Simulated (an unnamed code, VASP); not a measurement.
# Two plane-wave programs on Cu

```
Cu
1.0
     0.00000    1.81490    1.81490
     1.81490    0.00000    1.81490
     1.81490    1.81490    0.00000
Cu
1
Direct
  0.00000 0.00000 0.00000
```

Alike in both runs: functional PBE; k mesh 20 × 20 × 20; occupations gaussian, width 0.1 eV; no spin polarisation.

The unnamed code relaxed the structure, and its values are those at the end. VASP's run is a single point on that final structure, the one shown.

```csv
,VASP,unnamed code
version,VASP 6.6.1,unnamed code
potentials or method,"VASP PAW PBE potentials, release 64 (Cu)","scalar-relativistic, plane waves, PAW"
plane-wave cutoff (eV),520,420
valence electrons in the cell,11,19
```

VASP gave:

```
gap on the k mesh at the Fermi level (eV) : none
pressure (GPa)                            : 0.5
```

Q: What did the unnamed code give for the same quantities?

A: gap on the k mesh at the Fermi level (eV): none; pressure (GPa): 0.0.

A gap of «none» marks a metal or a gap that the smearing closes. VASP's potentials hold 11 valence electrons a cell and the unnamed code's 19, so a difference there can come from the potentials and not from the codes.

Cost of the runs:

- unnamed code: 7.3 s of wall time on 4 threads of an Intel Xeon at 2.7 GHz, started by `dft run input.yaml --threads 4 --pin off --max-ram 8192MiB --backend cpu --events-out ev --progress --plain --runs-dir out`.

Each time is that of a single run on a host shared with other jobs, which can slow it. The unnamed code's time covers its whole relaxation, of 7 steps. The unnamed code was a development build. These times show the scale of the cost.
